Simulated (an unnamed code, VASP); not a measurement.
# Two plane-wave programs on Mg

File INCAR:

```
SYSTEM = Mg
ALGO = Normal
EDIFF = 1E-8
ENCUT = 520
GGA = PS
GGA_COMPAT = .FALSE.
ISIF = 2
ISMEAR = -1
LASPH = .TRUE.
LCHARG = .FALSE.
LEFG = .TRUE.
LREAL = .FALSE.
LWAVE = .FALSE.
NBANDS = 9
NELM = 120
PREC = Accurate
SIGMA = 0.08
```

KPOINTS

```
k-points
0
G
  12 12 7
  0 0 0
```

Contents of POSCAR:

```
Mg
1.0
    3.2092715325      0.0000000000      0.0000000000
   -1.6046357662      2.7793106748      0.0000000000
    0.0000000000      0.0000000000      5.3145366000
Mg
2
Direct
    0.3333333333      0.6666666667      0.2500000000
    0.6666666667      0.3333333333      0.7500000000
```

Input for the unnamed code:

```yaml
crystal:
  lattice:
    - [3.2092715325, 0.0, 0.0]
    - [-1.6046357662, 2.7793106748, 0.0]
    - [0.0, 0.0, 5.3145366]
  atoms:
    - { symbol: Mg, position: [0.3333333333, 0.6666666667, 0.25] }
    - { symbol: Mg, position: [0.6666666667, 0.3333333333, 0.75] }
kpoints:
  mp_grid: { grid: [12, 12, 7] }
scf:
  occupations: { method: fermi_dirac, width: 0.08 }
hamiltonian:
  xc: pbesol
  pseudopotentials: { kind: paw }
output:
  forces: true
  stress: true
  eigenvalues: true
  efg: { contact_densities: true }
  write_density: true
  write_potential: true
  elf: true
  volumetric_format: npy
```

Change from the starting cell: zz strain of +2 %, PAW files.

Alike in both runs: task electric field gradients; functional PBEsol; k mesh 12 × 12 × 7; occupations fermi-dirac, width 0.08 eV; no spin polarisation.

|  | VASP | unnamed code |
| --- | --- | --- |
| version | VASP 6.6.1 | unnamed code |
| potentials or method | VASP PAW PBE potentials, release 64 (Mg) | PAW with the unnamed code's default frozen-core files, scalar-relativistic |
| plane-wave cutoff (eV) | 520 | 420 |
| valence electrons in the cell | 4 | 20 |

|  | VASP | unnamed code | unnamed code less VASP |
| --- | --- | --- | --- |
| pressure (GPa) | -1.8 | -1.7 | +0.06 |
| traceless stress, the component that is largest in VASP (GPa) | -1.19 | -1.19 | +0.006 |
| size of Vzz on the site where it differs most (V/Å²) | 1.9 | 1.9 | -0.08 |

VASP's potentials were made for PBE, not for PBEsol. VASP's potentials hold 4 valence electrons a cell and the unnamed code's 20, so a difference there can come from the potentials and not from the codes.

Cost of the runs:

- unnamed code: 3.3 s of wall time on 1 thread of an Arm Neoverse V2, started by `dft run input.yaml --threads 1 --pin off --max-ram 3072MiB --backend cpu --events-out ev --progress --plain --runs-dir out`.

Each time is that of a single run on a shared host, so it is rough. A time includes anything else that the run computed. The unnamed code was a development build. These times show the scale of the cost.
